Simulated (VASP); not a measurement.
# AlGaN2 (P-4m2) in VASP: further runs

AlGaN2 is run at these levels: r2SCAN; tasks: single point, relaxation of the atoms.

Everything below comes from runs of VASP 6.6.1. Logs are shortened: lines on timing, memory, paths and dates and some standing lists are left out, and cuts for length are marked.

### Step 1. The cell of the first run

The structure is tetragonal, space group P-4m2 (No. 115). The conventional cell has a = 3.013 Å, b = 3.013 Å, c = 4.600 Å, α = 90.00°, β = 90.00°, γ = 90.00°. Al (site symmetry -4m2) has 4 N at 1.87 Å within 2.5 Å. Ga (site symmetry -4m2) has 4 N at 1.92 Å within 2.6 Å. N (site symmetry 2mm) has 2 Al at 1.87 Å and 2 Ga at 1.92 Å within 2.5 Å.

### Step 2. Single point, r2SCAN (biaxial strain in the a-b plane: -4.0 %, then relaxed in part)

POSCAR

```
AlGaN2
1.0
    3.0129853682      0.0000000000      0.0000000000
    0.0000000000      3.0129853682      0.0000000000
    0.0000000000      0.0000000000      4.6003362942
Al Ga N
1 1 2
Direct
    0.5000000000      0.5000000000      0.5000000000
    0.0000000000      0.0000000000      0.0000000000
    0.5000000000      0.0000000000      0.7400282838
    0.0000000000      0.5000000000      0.2599717162
```

INCAR.step1

```
SYSTEM = AlGaN2
PREC = Accurate
ENCUT = 1460
ISMEAR = 0
SIGMA = 0.02
LREAL = .FALSE.
LASPH = .TRUE.
NELM = 120
NBANDS = 21
GGA = PE
ALGO = Normal
EDIFF = 1E-5
LWAVE = .TRUE.
LCHARG = .FALSE.
GGA_COMPAT = .FALSE.
```

INCAR.step2

```
SYSTEM = AlGaN2
PREC = Accurate
ENCUT = 1460
EDIFF = 1E-6
ISMEAR = 0
SIGMA = 0.02
LREAL = .FALSE.
LASPH = .TRUE.
NELM = 120
ALGO = Normal
ISIF = 2
LWAVE = .FALSE.
LCHARG = .FALSE.
METAGGA = R2SCAN
LMIXTAU = .TRUE.
NBANDS = 21
ISTART = 1
GGA_COMPAT = .FALSE.
```

KPOINTS

```
regular mesh
0
G
  8 8 6
  0 0 0
```

Potentials or basis: VASP PAW PBE potentials, release 64 (Al, Ga_d, N_h).

The run is started by

```bash
> cat potpaw_PBE.64/Al/POTCAR potpaw_PBE.64/Ga_d/POTCAR potpaw_PBE.64/N_h/POTCAR > POTCAR
> cp INCAR.step1 INCAR
> mpirun -np 1 vasp_std > vasp.out
> cp INCAR.step2 INCAR
> mpirun -np 1 vasp_std > vasp.out
```

OUTCAR:

```text
SYSTEM = AlGaN2
   PREC = Accurate
   ENCUT = 1460
   EDIFF = 1E-6
   ISMEAR = 0
   LREAL = .FALSE.
   LASPH = .TRUE.
   NELM = 120
   ISIF = 2
   METAGGA = R2SCAN
   ISTART = 1

 ion  position               nearest neighbor table
   1  0.500  0.500  0.500-   3 1.87   4 1.87   3 1.87   4 1.87   2 3.14   2 3.14   2 3.14   2 3.14
                             2 3.14   2 3.14   2 3.14   2 3.14
   2  0.000  0.000  0.000-   3 1.92   4 1.92   4 1.92   3 1.92   1 3.14   1 3.14   1 3.14   1 3.14
                             1 3.14   1 3.14   1 3.14   1 3.14
   3  0.500  0.000  0.740-   1 1.87   1 1.87   2 1.92   2 1.92
   4  0.000  0.500  0.260-   1 1.87   1 1.87   2 1.92   2 1.92

  LATTYP: Found a simple tetragonal cell.
 ALAT       =     3.0129853682
 C/A-ratio  =     1.5268365863

  Lattice vectors:

 A1 = (   3.0129853682,   0.0000000000,   0.0000000000)
 A2 = (   0.0000000000,   3.0129853682,   0.0000000000)
 A3 = (   0.0000000000,   0.0000000000,   4.6003362942)

Analysis of symmetry for initial positions (statically):
=====================================================================
 Subroutine PRICEL returns:
 Original cell was already a primitive cell.

 Routine SETGRP: Setting up the symmetry group for a
 simple tetragonal supercell.

 Subroutine GETGRP returns: Found  8 space group operations
 (whereof  8 operations were pure point group operations)
 out of a pool of 16 trial point group operations.

The static configuration has the point symmetry D_2d.

Analysis of symmetry for dynamics (positions and initial velocities):
=====================================================================
 Subroutine PRICEL returns:
 Original cell was already a primitive cell.

 Routine SETGRP: Setting up the symmetry group for a
 simple tetragonal supercell.

 Subroutine GETGRP returns: Found  8 space group operations
 (whereof  8 operations were pure point group operations)
 out of a pool of 16 trial point group operations.

The dynamic configuration has the point symmetry D_2d.

 Subroutine INISYM returns: Found  8 space group operations
 (whereof  8 operations are pure point group operations),
 and found     1 'primitive' translations

----------------------------------------------------------------------------------------

                                     Primitive cell

  volume of cell :      41.7622

  direct lattice vectors                    reciprocal lattice vectors
     3.012985368  0.000000000  0.000000000     0.331896733  0.000000000  0.000000000
     0.000000000  3.012985368  0.000000000     0.000000000  0.331896733  0.000000000
     0.000000000  0.000000000  4.600336294     0.000000000  0.000000000  0.217375413

  length of vectors
     3.012985368  3.012985368  4.600336294     0.331896733  0.331896733  0.217375413

  position of ions in fractional coordinates (direct lattice)
     0.500000000  0.500000000  0.500000000
     0.000000000  0.000000000  0.000000000
     0.500000000  0.000000000  0.740028284
     0.000000000  0.500000000  0.259971716

  ion indices of the primitive-cell ions
   primitive index   ion index
                 1           1
                 2           2
                 3           3
                 4           4

----------------------------------------------------------------------------------------

 KPOINTS: regular mesh

Automatic generation of k-mesh.
 Grid dimensions read from file:
 generate k-points for:    8    8    6

 Generating k-lattice:

  Cartesian coordinates                     Fractional coordinates (reciprocal lattice)
     0.041487092  0.000000000  0.000000000     0.125000000  0.000000000  0.000000000
     0.000000000  0.041487092  0.000000000     0.000000000  0.125000000  0.000000000
     0.000000000  0.000000000  0.036229235     0.000000000  0.000000000  0.166666667

  Length of vectors
     0.041487092  0.041487092  0.036229235

  Shift w.r.t. Gamma in fractional coordinates (k-lattice)
     0.000000000  0.000000000  0.000000000

 Subroutine IBZKPT returns following result:
 ===========================================

 Found     60 irreducible k-points:

 Following reciprocal coordinates:
            Coordinates               Weight
  0.000000  0.000000  0.000000      1.000000
  0.125000  0.000000  0.000000      4.000000
  0.250000  0.000000  0.000000      4.000000
  0.375000  0.000000  0.000000      4.000000
  0.500000  0.000000  0.000000      2.000000
  0.125000  0.125000  0.000000      4.000000
[... 16 lines left out ...]
  0.375000  0.125000  0.166667     16.000000
  0.500000  0.125000  0.166667      8.000000
 [... further k-points ...]
   k-points           NKPTS =     60   k-points in BZ     NKDIM =     60   number of bands    NBANDS=     21
   number of dos      NEDOS =    301   number of ions     NIONS =      4
   total plane-waves  NPLWV =  96000
   dimension x,y,z NGX =    40 NGY =   40 NGZ =   60
   dimension x,y,z NGXF=    80 NGYF=   80 NGZF=  120
   ions per type =               1   1   2
   NGX,Y,Z   is equivalent  to a cutoff of  22.07, 22.07, 21.68 a.u.
   NGXF,Y,Z  is equivalent  to a cutoff of  44.14, 44.14, 43.37 a.u.
 SYSTEM =  AlGaN2
   PREC   = accura    normal or accurate (medium, high low for compatibility)
   ISTART =      1    job   : 0-new  1-cont  2-samecut
   ICHARG =      0    charge: 1-file 2-atom 10-const
   ISPIN  =      1    spin polarized calculation?
   LNONCOLLINEAR =      F non collinear calculations
   LSORBIT =      F    spin-orbit coupling
   LASPH  =      T    aspherical Exc in radial PAW
   ENCUT  = 1460.0 eV 107.31 Ry   10.36 a.u.   9.39  9.39 14.33*2*pi/ulx,y,z
   NELM   =    120;   NELMIN=  2; NELMDL=  0     # of ELM steps
   EDIFF  = 0.1E-05   stopping-criterion for ELM
   LREAL  =      F    real-space projection
   EDIFFG = 0.1E-04   stopping-criterion for IOM
   NSW    =      0    number of steps for IOM
   IBRION =     -1    ionic relax: 0-MD 1-quasi-New 2-CG
   NFREE  =      0    steps in history (QN), initial steepest desc. (CG)
   ISIF   =      2    stress and relaxation
   ISYM   =      2    0-nonsym 1-usesym 2-fastsym
   POTIM  = 0.5000    time-step for ionic-motion
   TEBEG  =    0.0;   TEEND  =   0.0 temperature during run
   PSTRESS=    0.0 pullay stress
   NELECT =      26.0000    total number of electrons
   NUPDOWN=      -1.0000    fix difference up-down
   EMIN   =  10.00;   EMAX   =-10.00  energy-range for DOS
   EFERMI =   0.00;   METHOD = LEGACY
   ISMEAR =     0;   SIGMA  =   0.02  broadening in eV -4-tet -1-fermi 0-gaus
   EFERMI_NEDOS =   21; number of points for ismear=-14 and -15
   IALGO  =     38    algorithm
   IMIX   =      4    mixing-type and parameters
     AMIX     =   0.40;   BMIX     =  1.00
     AMIX_MAG =   1.60;   BMIX_MAG =  1.00
  volume/ion in A,a.u.               =      10.44        70.46
  Fermi-wavevector in a.u.,A,eV,Ry     =   1.397885  2.641619 26.586901  1.954082
  Thomas-Fermi vector in A             =   2.521097
   LORBIT       =      0    0 simple, 1 ext, 2 COOP (PROOUT), +10 PAW based schemes
   METAGGA = R2SCAN    functional components
   LHFCALC =     F    Hartree Fock is set to
   AEXX    =    0.0000 exact exchange contribution
   IVDW    =     0    specifies the selected vdW correction
   LEPSILON=     F    determine dielectric tensor
   LRPA    =     F    only Hartree local field effects (RPA)
 non-spin polarized calculation
 Gauss-broadening in eV      SIGMA  =   0.02
  energy-cutoff  :     1460.00
  volume of cell :       41.76
 maximum number of plane-waves:      5316
 NGX is ok and might be reduce to    40

 number of electron      26.0000001 magnetization

 Free energy of the ion-electron system (eV)
  ---------------------------------------------------
  ext. energy  EPLUGINS =         0.00000000
  ---------------------------------------------------
  free energy    TOTEN  =       -40.93386620 eV

  energy without entropy =      -40.93386620  energy(sigma->0) =      -40.93386620

 E-fermi :   6.4854     XC(G=0): -12.2969

 val. band max:        6.3108719140   @ k =   0.0000   0.0000   0.0000
 cond. band min:       9.8545966132   @ k =   0.0000   0.0000   0.0000
 fundamental gap:      3.5437246992
 Fermi energy:         6.4854406054

 k-point     1 :       0.0000    0.0000    0.0000
  band No.  band energies     occupation
      1     -10.4420      2.00000
      2      -8.7424      2.00000
      3      -7.1390      2.00000
      4      -7.1390      2.00000
      5      -7.0759      2.00000
      6      -6.9136      2.00000
[... 13 lines left out ...]
     20      19.4554      0.00000
     21      23.1359      0.00000

 k-point     2 :       0.1250    0.0000    0.0000
  band No.  band energies     occupation
      1     -10.2922      2.00000
      2      -8.7376      2.00000
      3      -7.1671      2.00000
      4      -7.1354      2.00000
      5      -7.0420      2.00000
      6      -6.9280      2.00000
[... 13 lines left out ...]
     20      19.2757      0.00000
     21      22.6387      0.00000

 k-point     3 :       0.2500    0.0000    0.0000
  band No.  band energies     occupation
      1      -9.8892      2.00000
      2      -8.7416      2.00000
      3      -7.1770      2.00000
      4      -7.1266      2.00000
      5      -6.9626      2.00000
      6      -6.9495      2.00000
[... 13 lines left out ...]
     20      19.3014      0.00000
     21      21.5072      0.00000
[... 457 lines left out ...]
 k-point    23 :       0.3750    0.1250    0.1667
  band No.  band energies     occupation
      1      -9.2529      2.00000
      2      -8.7774      2.00000
      3      -7.1409      2.00000
      4      -7.0662      2.00000
      5      -7.0227      2.00000
      6      -6.6950      2.00000
[... 13 lines left out ...]
     20      19.4623      0.00000
     21      20.3316      0.00000

 k-point    24 :       0.5000    0.1250    0.1667
  band No.  band energies     occupation
      1      -9.0146      2.00000
      2      -8.8357      2.00000
      3      -7.1298      2.00000
      4      -7.0428      2.00000
      5      -7.0401      2.00000
      6      -6.4340      2.00000
[... 13 lines left out ...]
     20      19.6861      0.00000
     21      20.0963      0.00000

 [... further k-points ...]

------------------------ aborting loop because EDIFF is reached ----------------------------------------

  FORCE on cell =-STRESS in cart. coord.  units (eV):
  Direction    XX          YY          ZZ          XY          YZ          ZX
  --------------------------------------------------------------------------------------
  -------------------------------------------------------------------------------------
  Total        3.5918378      3.5918378      0.1154061      0.0000000      0.0000000      0.0000000
  in kB      137.7982419    137.7982419      4.4274719      0.0000000      0.0000000      0.0000000
  external PRESSURE =      93.3413185 kB  Pullay stress =       0.0000000 kB

 VOLUME and BASIS-vectors are now :
 -----------------------------------------------------------------------------
  energy-cutoff  :     1460.00
  volume of cell :       41.76
      direct lattice vectors                 reciprocal lattice vectors
     3.012985368  0.000000000  0.000000000     0.331896733  0.000000000  0.000000000
     0.000000000  3.012985368  0.000000000     0.000000000  0.331896733  0.000000000
     0.000000000  0.000000000  4.600336294     0.000000000  0.000000000  0.217375413

 POSITION                                       TOTAL-FORCE (eV/Angst)
 -----------------------------------------------------------------------------------
      1.50649      1.50649      2.30017        -0.000000      0.000000      0.000000
      0.00000      0.00000      0.00000         0.000000     -0.000000      0.000000
      1.50649      0.00000      3.40438        -0.000000     -0.000000     -0.102236
      0.00000      1.50649      1.19596        -0.000000     -0.000000      0.102236
 -----------------------------------------------------------------------------------
    total drift:                               -0.000000      0.000000      0.000000

  FREE ENERGIE OF THE ION-ELECTRON SYSTEM (eV)
  ---------------------------------------------------
  free  energy   TOTEN  =       -40.9338662024 eV

  energy  without entropy=      -40.9338662024  energy(sigma->0) =      -40.93386620
```

Wall time 8.6 min (1 thread of Intel Xeon Platinum 8488C (Sapphire Rapids), shared host); peak memory 0.51 GiB.

What came out:

| Property | Result |
| --- | --- |
| Free energy | -40.9339 eV |
| Pressure | 9.3 GPa |
| Largest force | 0.102 eV/Å |
| Band gap on the k mesh | 3.54 eV |

Forces in eV/Å, atoms in the order of the input:
```
Al   0.000  0.000  0.000
Ga   0.000  0.000  0.000
N    0.000  0.000 -0.102
N    0.000  0.000  0.102
```

Stress tensor (GPa, compression positive):
```
13.78  0.00  0.00
 0.00 13.78  0.00
 0.00  0.00  0.44
```

Caveat: the cell differs from its parent crystal (biaxial strain in the a-b plane: -4.0 %, then relaxed in part); the stress differs along the axes, from 0 to 14 GPa; the PAW data sets were made with another functional, which shifts forces and pressure a little.

[end of part 1 of 2]
